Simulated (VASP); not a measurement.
Write the native input for VASP 6.6.1 that does the following.

* Task: single point
* Functional: PBE
* Potentials or basis: VASP PAW PBE potentials, release 64 (Al, N)
* Cutoff: 520 eV
* k mesh: 6 × 6 × 1
* Occupations: gaussian, width 0.01 eV
* Spin: no spin polarisation
* Dipole correction: yes
* Further INCAR settings: ALGO = Normal; EDIFF = 1e-06; NBANDS = 11; ISYM = 0; NELMDL = -8

The structure of AlN lies in POSCAR:

```
AlN
1.0
    3.1042429542      0.0000000000      0.0000000000
   -1.5521214771      2.6883532579      0.0000000000
    0.0000000000      0.0000000000     24.6000000000
Al N
1 1
Direct
    0.3333333333      0.6666666667      0.3333333333
    0.6666666667      0.3333333333      0.3333333333
```

One way to write it, as run:

INCAR

```
  ALGO = Normal
  DIPOL = 0.5 0.5 0.333
  EDIFF = 1E-6
  ENCUT = 520
  GGA = PE
  GGA_COMPAT = False
  IDIPOL = 3
  ISIF = 2
  ISMEAR = 0
  ISYM = 0
  LASPH = True
  LCHARG = False
  LDIPOL = True
  LREAL = False
  LWAVE = False
  NBANDS = 11
  NELM = 120
  NELMDL = -8
  PREC = Accurate
  SIGMA = 0.01
```

KPOINTS

```
k-points
0
Gamma
  6 6 1
```

Potentials or basis: VASP PAW PBE potentials, release 64 (Al, N).

The run is started by

```console
$ cat potpaw_PBE.64/Al/POTCAR potpaw_PBE.64/N/POTCAR > POTCAR
$ mpirun -np 1 vasp_std > vasp.out
```

It gave:

The band gap on the k mesh is 2.97 eV (least direct gap 3.66 eV).

Wall time 84 s on 1 thread of Intel Xeon 8481C (shared host), peak memory 0.32 GiB.
